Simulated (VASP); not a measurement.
# GaP2 (P3m1) in VASP: a series of runs

GaP2 is run at these levels: PBE; tasks: relaxation of cell and atoms, single point.

All numbers are computed with VASP 6.6.1; they aren't measurements. Logs are shortened: lines on timing, memory, paths and dates and some standing lists are left out, and cuts for length are marked.

**1. The cell of the first run**

Symmetry: P3m1, No. 156, trigonal system. Conventional cell: a = 3.017 Å, b = 3.017 Å, c = 7.127 Å, α = 90.00°, β = 90.00°, γ = 120.00°. Ga (site symmetry 3m) has 1 P at 2.48 Å and 6 Ga at 3.02 Å within 3.3 Å. P (site symmetry 3m) has 3 P at 2.14 Å and 1 Ga at 2.48 Å within 2.8 Å. Within 2.8 Å of P (site symmetry 3m) lie 3 P at 2.14 Å.

The cell was generated, and may not be a known phase.

**2. Relaxation of cell and atoms, PBE**

INCAR reads:

```
SYSTEM = GaP2
PREC = Accurate
ENCUT = 500
EDIFF = 1E-7
ISMEAR = 0
SIGMA = 0.2
LREAL = .FALSE.
LASPH = .TRUE.
NELM = 120
ALGO = Normal
ISIF = 3
LWAVE = .FALSE.
LCHARG = .FALSE.
GGA = PE
IBRION = 2
NSW = 36
EDIFFG = -0.08
GGA_COMPAT = .FALSE.
NELMIN = 4
```

KPOINTS reads:

```
regular mesh
0
G
  7 7 3
  0 0 0
```

POSCAR reads:

```
GaP2
1.0
    3.0171094800      0.0000000000      0.0000000000
   -1.5085547400      2.6128934600      0.0000000000
    0.0000000000      0.0000000000      7.1265483900
Ga P
1 2
Direct
    0.3333333300      0.6666666700      0.9770812700
    0.3333333300      0.6666666700      0.3254101400
    0.0000000000      0.0000000000      0.5006109700
```

Potentials or basis: VASP PAW PBE potentials, release 64 (Ga_d, P).

Command:

```sh
$ cat potpaw_PBE.64/Ga_d/POTCAR potpaw_PBE.64/P/POTCAR > POTCAR
$ mpirun -np 1 vasp_std > vasp.out
```

OUTCAR:

```text
SYSTEM = GaP2
   PREC = Accurate
   ENCUT = 500
   EDIFF = 1E-7
   ISMEAR = 0
   LREAL = .FALSE.
   LASPH = .TRUE.
   NELM = 120
   ISIF = 3
   GGA = PE
   IBRION = 2
   NSW = 36
   EDIFFG = -0.08
   NELMIN = 4

 ion  position               nearest neighbor table
   1  0.333  0.667  0.977-   2 2.48
   2  0.333  0.667  0.325-   3 2.14   3 2.14   3 2.14   1 2.48
   3  0.000  0.000  0.501-   2 2.14   2 2.14   2 2.14

  LATTYP: Found a hexagonal cell.
 ALAT       =     3.0171094800
 C/A-ratio  =     2.3620450094

  Lattice vectors:

 A1 = (   3.0171094800,   0.0000000000,   0.0000000000)
 A2 = (  -1.5085547400,   2.6128934600,   0.0000000000)
 A3 = (   0.0000000000,   0.0000000000,   7.1265483900)

Analysis of symmetry for initial positions (statically):
=====================================================================
 Subroutine PRICEL returns:
 Original cell was already a primitive cell.

 Routine SETGRP: Setting up the symmetry group for a
 hexagonal supercell.

 Subroutine GETGRP returns: Found  6 space group operations
 (whereof  6 operations were pure point group operations)
 out of a pool of 24 trial point group operations.

The static configuration has the point symmetry C_3v.

Analysis of symmetry for dynamics (positions and initial velocities):
=====================================================================
 Subroutine PRICEL returns:
 Original cell was already a primitive cell.

 Routine SETGRP: Setting up the symmetry group for a
 hexagonal supercell.

 Subroutine GETGRP returns: Found  6 space group operations
 (whereof  6 operations were pure point group operations)
 out of a pool of 24 trial point group operations.

The dynamic configuration has the point symmetry C_3v.

 Subroutine INISYM returns: Found  6 space group operations
 (whereof  6 operations are pure point group operations),
 and found     1 'primitive' translations

----------------------------------------------------------------------------------------

                                     Primitive cell

  volume of cell :      56.1813

  direct lattice vectors                    reciprocal lattice vectors
     3.017109480  0.000000000  0.000000000     0.331443061  0.191358740  0.000000000
    -1.508554740  2.612893460  0.000000000     0.000000000  0.382717480  0.000000000
     0.000000000  0.000000000  7.126548390     0.000000000  0.000000000  0.140320383

  length of vectors
     3.017109480  3.017109484  7.126548390     0.382717480  0.382717480  0.140320383

  position of ions in fractional coordinates (direct lattice)
     0.333333330  0.666666670  0.977081270
     0.333333330  0.666666670  0.325410140
     0.000000000  0.000000000  0.500610970

  ion indices of the primitive-cell ions
   primitive index   ion index
                 1           1
                 2           2
                 3           3

----------------------------------------------------------------------------------------

 KPOINTS: regular mesh

Automatic generation of k-mesh.
 Grid dimensions read from file:
 generate k-points for:    7    7    3

 Generating k-lattice:

  Cartesian coordinates                     Fractional coordinates (reciprocal lattice)
     0.047349009  0.027336963  0.000000000     0.142857143  0.000000000  0.000000000
     0.000000000  0.054673926  0.000000000     0.000000000  0.142857143  0.000000000
     0.000000000  0.000000000  0.046773461     0.000000000  0.000000000  0.333333333

  Length of vectors
     0.054673926  0.054673926  0.046773461

  Shift w.r.t. Gamma in fractional coordinates (k-lattice)
     0.000000000  0.000000000  0.000000000

 Subroutine IBZKPT returns following result:
 ===========================================

 Found     20 irreducible k-points:

 Following reciprocal coordinates:
            Coordinates               Weight
  0.000000  0.000000  0.000000      1.000000
  0.142857  0.000000  0.000000      6.000000
  0.285714  0.000000  0.000000      6.000000
  0.428571  0.000000  0.000000      6.000000
  0.142857  0.142857  0.000000      6.000000
  0.285714  0.142857  0.000000     12.000000
[... 12 lines left out ...]
  0.428571  0.142857  0.333333     12.000000
  0.285714  0.285714  0.333333     12.000000
   k-points           NKPTS =     20   k-points in BZ     NKDIM =     20   number of bands    NBANDS=     15
   number of dos      NEDOS =    301   number of ions     NIONS =      3
   total plane-waves  NPLWV =  31104
   dimension x,y,z NGX =    24 NGY =   24 NGZ =   54
   dimension x,y,z NGXF=    48 NGYF=   48 NGZF=  108
   ions per type =               1   2
   NGX,Y,Z   is equivalent  to a cutoff of  13.22, 13.22, 12.60 a.u.
   NGXF,Y,Z  is equivalent  to a cutoff of  26.45, 26.45, 25.19 a.u.
 SYSTEM =  GaP2
   PREC   = accura    normal or accurate (medium, high low for compatibility)
   ISTART =      0    job   : 0-new  1-cont  2-samecut
   ICHARG =      2    charge: 1-file 2-atom 10-const
   ISPIN  =      1    spin polarized calculation?
   LNONCOLLINEAR =      F non collinear calculations
   LSORBIT =      F    spin-orbit coupling
   LASPH  =      T    aspherical Exc in radial PAW
   ENCUT  =  500.0 eV  36.75 Ry    6.06 a.u.   5.50  5.50 12.99*2*pi/ulx,y,z
   NELM   =    120;   NELMIN=  4; NELMDL= -5     # of ELM steps
   EDIFF  = 0.1E-06   stopping-criterion for ELM
   LREAL  =      F    real-space projection
   EDIFFG = -.8E-01   stopping-criterion for IOM
   NSW    =     36    number of steps for IOM
   IBRION =      2    ionic relax: 0-MD 1-quasi-New 2-CG
   NFREE  =      1    steps in history (QN), initial steepest desc. (CG)
   ISIF   =      3    stress and relaxation
   ISYM   =      2    0-nonsym 1-usesym 2-fastsym
   POTIM  = 0.5000    time-step for ionic-motion
   TEBEG  =    0.0;   TEEND  =   0.0 temperature during run
   PSTRESS=    0.0 pullay stress
   NELECT =      23.0000    total number of electrons
   NUPDOWN=      -1.0000    fix difference up-down
   EMIN   =  10.00;   EMAX   =-10.00  energy-range for DOS
   EFERMI =   0.00;   METHOD = LEGACY
   ISMEAR =     0;   SIGMA  =   0.20  broadening in eV -4-tet -1-fermi 0-gaus
   EFERMI_NEDOS =   21; number of points for ismear=-14 and -15
   IALGO  =     38    algorithm
   IMIX   =      4    mixing-type and parameters
     AMIX     =   0.40;   BMIX     =  1.00
     AMIX_MAG =   1.60;   BMIX_MAG =  1.00
  volume/ion in A,a.u.               =      18.73       126.38
  Fermi-wavevector in a.u.,A,eV,Ry     =   1.215589  2.297130 20.104740  1.477657
  Thomas-Fermi vector in A             =   2.350971
   LORBIT       =      0    0 simple, 1 ext, 2 COOP (PROOUT), +10 PAW based schemes
   GGA     = PE    functional components
   LHFCALC =     F    Hartree Fock is set to
   AEXX    =    0.0000 exact exchange contribution
   IVDW    =     0    specifies the selected vdW correction
   LEPSILON=     F    determine dielectric tensor
   LRPA    =     F    only Hartree local field effects (RPA)
 conjugate gradient relaxation of ions
 non-spin polarized calculation
 Gauss-broadening in eV      SIGMA  =   0.20
  energy-cutoff  :      500.00
  volume of cell :       56.18
 maximum number of plane-waves:      1454
 NGX is ok and might be reduce to    24

--------------------------------------- Ionic step        1  -------------------------------------------

 number of electron      23.0000006 magnetization

 Free energy of the ion-electron system (eV)
  ---------------------------------------------------
  ext. energy  EPLUGINS =         0.00000000
  ---------------------------------------------------
  free energy    TOTEN  =       -12.98590349 eV

  energy without entropy =      -12.95753614  energy(sigma->0) =      -12.97171982

 E-fermi :   6.6615     XC(G=0): -10.1801

 val. band max:        6.5196343469   @ k =   0.2857   0.1429   0.3333
 cond. band min:       6.7091038404   @ k =   0.2857   0.2857   0.0000
 fundamental gap:      0.1894694935
 Fermi energy:         6.6615076533

 k-point     1 :       0.0000    0.0000    0.0000
  band No.  band energies     occupation
      1     -10.8990      2.00000
      2      -8.4677      2.00000
      3      -8.3583      2.00000
      4      -8.3583      2.00000
      5      -8.2750      2.00000
      6      -8.2750      2.00000
      7      -3.7796      2.00000
      8      -1.6073      2.00000
      9       4.2210      2.00000
     10       5.5639      2.00000
     11       5.5639      2.00000
     12       7.2118      0.00010
     13       9.6410      0.00000
     14       9.6410      0.00000
     15      11.0066      0.00000
[... 374 lines left out ...]
  energy  without entropy=      -12.9575361449  energy(sigma->0) =      -12.97171982

--------------------------------------- Ionic step        2  -------------------------------------------

 number of electron      22.9999995 magnetization

 E-fermi :   4.8242     XC(G=0):  -9.4343

 val. band max:        4.7781299370   @ k =   0.2857   0.0000   0.3333
 cond. band min:       4.9273351567   @ k =  -0.1429   0.4286   0.3333
 fundamental gap:      0.1492052198
 Fermi energy:         4.8242005174

 k-point     1 :       0.0000    0.0000    0.0000
  band No.  band energies     occupation
      1     -10.4854      2.00000
      2     -10.1081      2.00000
      3     -10.1019      2.00000
      4     -10.1019      2.00000
      5     -10.0610      2.00000
      6     -10.0610      2.00000
      7      -4.6238      2.00000
      8      -2.6011      2.00000
      9       2.8143      2.00000
     10       4.0361      2.00000
     11       4.0361      2.00000
     12       5.6057      0.00000
     13       7.4526      0.00000
     14       7.4526      0.00000
     15       8.1821      0.00000
[... 407 lines left out ...]
  FREE ENERGIE OF THE ION-ELECTRON SYSTEM (eV)
  ---------------------------------------------------
  free  energy   TOTEN  =       -13.2325738695 eV

  energy  without entropy=      -13.2017374738  energy(sigma->0) =      -13.21715567

[... ionic steps 4 to 7 ...]

--------------------------------------- Ionic step        8  -------------------------------------------

 number of electron      22.9999981 magnetization

------------------------ aborting loop because EDIFF is reached ----------------------------------------

  FORCE on cell =-STRESS in cart. coord.  units (eV):
  Direction    XX          YY          ZZ          XY          YZ          ZX
  --------------------------------------------------------------------------------------
  -------------------------------------------------------------------------------------
  Total       -0.0334283     -0.0334283     -0.2667040     -0.0000000     -0.0000000     -0.0000000
  in kB       -0.8116528     -0.8116528     -6.4756816     -0.0000000     -0.0000000     -0.0000000
  external PRESSURE =      -2.6996624 kB  Pullay stress =       0.0000000 kB
[... 59 lines left out ...]
  energy  without entropy=      -13.2973335414  energy(sigma->0) =      -13.31106248

--------------------------------------- Ionic step       10  -------------------------------------------

 number of electron      22.9999980 magnetization

 Free energy of the ion-electron system (eV)
  ---------------------------------------------------
  ext. energy  EPLUGINS =         0.00000000
  ---------------------------------------------------
  free energy    TOTEN  =       -13.32615866 eV

  energy without entropy =      -13.29914473  energy(sigma->0) =      -13.31265170

 E-fermi :   5.1980     XC(G=0):  -9.5003

 val. band max:        5.1034087224   @ k =   0.4286   0.0000   0.3333
 cond. band min:       5.1979949113   @ k =   0.0000   0.2857   0.3333
 fundamental gap:      0.0945861889
 Fermi energy:         5.1979681937

 k-point     1 :       0.0000    0.0000    0.0000
  band No.  band energies     occupation
      1     -10.9907      2.00000
      2      -9.8261      2.00000
      3      -9.7659      2.00000
      4      -9.7659      2.00000
      5      -9.7280      2.00000
      6      -9.7280      2.00000
      7      -4.0502      2.00000
      8      -2.3308      2.00000
      9       3.3241      2.00000
     10       3.3241      2.00000
     11       3.4679      2.00000
     12       6.0645      0.00000
     13       7.3638      0.00000
     14       7.3638      0.00000
     15       7.6188      0.00000
[... 370 lines left out ...]
  FREE ENERGIE OF THE ION-ELECTRON SYSTEM (eV)
  ---------------------------------------------------
  free  energy   TOTEN  =       -13.3261586638 eV

  energy  without entropy=      -13.2991447298  energy(sigma->0) =      -13.31265170

 reached required accuracy - stopping structural energy minimisation
```

Run time: 88 s. Hardware: 1 thread of Intel Xeon 8481C, shared host; peak memory 0.18 GiB.

What came out:

```yaml
Free_energy: -13.3262 eV
Relaxed_volume: 21.95 Å³/atom
Relaxed_cell: a = 3.241 Å, b = 3.241 Å, c = 7.239 Å, α = 90.00°, β = 90.00°, γ = 120.00°
Space_group_after_relaxing_to_0.1_Å: P3m1 (No. 156)
Energy_gained_by_relaxing: 113.4 meV/atom
Ionic_steps: 10
Pressure_after_relaxing: -0.3 GPa
Largest_force_after_relaxing: 0.056 eV/Å
Band_gap_on_the_k_mesh: zero (an odd number of electrons rules out a gap without spin polarisation)
```

Forces on the atoms (eV/Å):
```
Ga   0.000  0.000 -0.056
P    0.000  0.000  0.033
P    0.000  0.000  0.024
```

Stress tensor (GPa, compression positive):
```
-0.12  0.00  0.00
 0.00 -0.12  0.00
 0.00  0.00 -0.56
```

The path:
| step | energy change (eV) | largest force (eV/Å) | pressure (GPa) | volume (Å³) |
| --- | --- | --- | --- | --- |
| 1 | 0.0000 | 1.2893 | 11.10 | 56.18 |
| 2 | -0.1425 | 2.2724 | -4.01 | 67.37 |
| 3 | -0.2467 | 1.2601 | 0.74 | 62.47 |
| 4 | -0.3306 | 0.3128 | 0.03 | 65.27 |
| 5 | -0.3317 | 0.2388 | -0.08 | 65.68 |
| 6 | -0.3366 | 0.1494 | 0.11 | 65.65 |
| 7 | -0.3376 | 0.1548 | 0.26 | 65.63 |
| 8 | -0.3389 | 0.0590 | -0.27 | 65.99 |
| 9 | -0.3389 | 0.0607 | -0.23 | 65.97 |
| 10 | -0.3403 | 0.0564 | -0.27 | 65.85 |

Final structure:
```xyz
3
Lattice="3.2408 0.0000 0.0000 -1.6204 2.8066 0.0000 0.0000 0.0000 7.2394" Properties=species:S:1:pos:R:3 pbc="T T T"
Ga    0.0000    1.8711    7.0056
P     0.0000    1.8711    2.4085
P     1.6204    2.8066    3.6392
```

Levels at points of the mesh, in eV from the Fermi level:
| k point | band 7 | band 8 | band 9 | band 10 | band 11 | band 12 | band 13 | band 14 | band 15 |
| --- | --- | --- | --- | --- | --- | --- | --- | --- | --- |
| (0.00, 0.00, 0.00) | -9.25 | -7.53 | -1.87 | -1.87 | -1.73 | 0.87 | 2.17 | 2.17 | 2.42 |

Caveat: the volume moved by over 15 % at a fixed basis, so the end points are rough; an odd number of electrons without spin polarisation forces a metal; a magnetic or distorted state may lie lower; the relaxation stopped at a loose force limit of 0.08 eV/Å, so its end isn't a converged minimum.

**3. Single point, PBE**

This run uses another cell than the first one, of 21.03 Å³/atom.

INCAR reads:

```
PREC = Accurate
ENCUT = 500
EDIFF = 1E-6
ISMEAR = 0
SIGMA = 0.2
LREAL = False
LASPH = True
NELM = 120
ALGO = Normal
ISIF = 2
LWAVE = False
LCHARG = False
GGA = PE
NBANDS = 18
GGA_COMPAT = False
```

KPOINTS reads:

```
Automatic mesh
0
Gamma
  7 7 3
```

POSCAR reads:

```
GaP2
1.0
    3.2357841550      0.0000000000      0.0000000000
   -1.6178920775      2.8022712794      0.0000000000
    0.0000000000      0.0000000000      6.9567694623
Ga P
1 2
Direct
    0.3333333333      0.6666666667      0.9526675968
    0.3333333333      0.6666666667      0.3360084704
    0.0000000000      0.0000000000      0.5144263128
```

Potentials or basis: VASP PAW PBE potentials, release 64 (Ga_d, P).

Command:

```sh
$ cat potpaw_PBE.64/Ga_d/POTCAR potpaw_PBE.64/P/POTCAR > POTCAR
$ mpirun -np 1 vasp_std > vasp.out
```

OUTCAR:

```text
PREC = Accurate
   ENCUT = 500
   EDIFF = 1E-6
   ISMEAR = 0
   LREAL = False
   LASPH = True
   NELM = 120
   ISIF = 2
   GGA = PE

 ion  position               nearest neighbor table
   1  0.333  0.667  0.953-   2 2.67
   2  0.333  0.667  0.336-   3 2.24   3 2.24   3 2.24   1 2.67
   3  0.000  0.000  0.514-   2 2.24   2 2.24   2 2.24

  LATTYP: Found a hexagonal cell.
 ALAT       =     3.2357841550
 C/A-ratio  =     2.1499485531

  Lattice vectors:

[... 603 lines left out ...]

  FORCE on cell =-STRESS in cart. coord.  units (eV):
  Direction    XX          YY          ZZ          XY          YZ          ZX
  --------------------------------------------------------------------------------------
  -------------------------------------------------------------------------------------
  Total        0.0037017      0.0037017     -0.0891591     -0.0000000      0.0000000      0.0000000
  in kB        0.0940191      0.0940191     -2.2645338     -0.0000000      0.0000000      0.0000000
  external PRESSURE =      -0.6921652 kB  Pullay stress =       0.0000000 kB

 VOLUME and BASIS-vectors are now :
 -----------------------------------------------------------------------------
  energy-cutoff  :      500.00
  volume of cell :       63.08
      direct lattice vectors                 reciprocal lattice vectors
     3.235784155  0.000000000  0.000000000     0.309044099  0.178426694  0.000000000
    -1.617892078  2.802271279  0.000000000     0.000000000  0.356853388  0.000000000
     0.000000000  0.000000000  6.956769462     0.000000000  0.000000000  0.143744881

 POSITION                                       TOTAL-FORCE (eV/Angst)
 -----------------------------------------------------------------------------------
     -0.00000      1.86818      6.62749         0.000000      0.000000     -0.006176
     -0.00000      1.86818      2.33753         0.000000      0.000000      0.035008
      0.00000      0.00000      3.57875        -0.000000      0.000000     -0.028832
 -----------------------------------------------------------------------------------
    total drift:                                0.000000      0.000000     -0.000301

  FREE ENERGIE OF THE ION-ELECTRON SYSTEM (eV)
  ---------------------------------------------------
  free  energy   TOTEN  =       -13.3403698730 eV

  energy  without entropy=      -13.3164639674  energy(sigma->0) =      -13.32841692
```

Wall time 15 s (1 thread of Intel Xeon 8481C, shared host); peak memory 0.18 GiB.

Results:

| Item | Value |
| --- | --- |
| Free energy | -13.3404 eV |
| Pressure | -0.1 GPa |
| Largest force | 0.035 eV/Å |
| Band gap on the k mesh | zero (an odd number of electrons rules out a gap without spin polarisation) |

Forces in eV/Å, atoms in the order of the input:
```
Ga   0.000  0.000 -0.006
P    0.000  0.000  0.035
P    0.000  0.000 -0.029
```

Caveat: an odd number of electrons without spin polarisation forces a metal; a magnetic or distorted state may lie lower.

The gap in the log of VASP goes by the Fermi energy; the results here count the filled bands.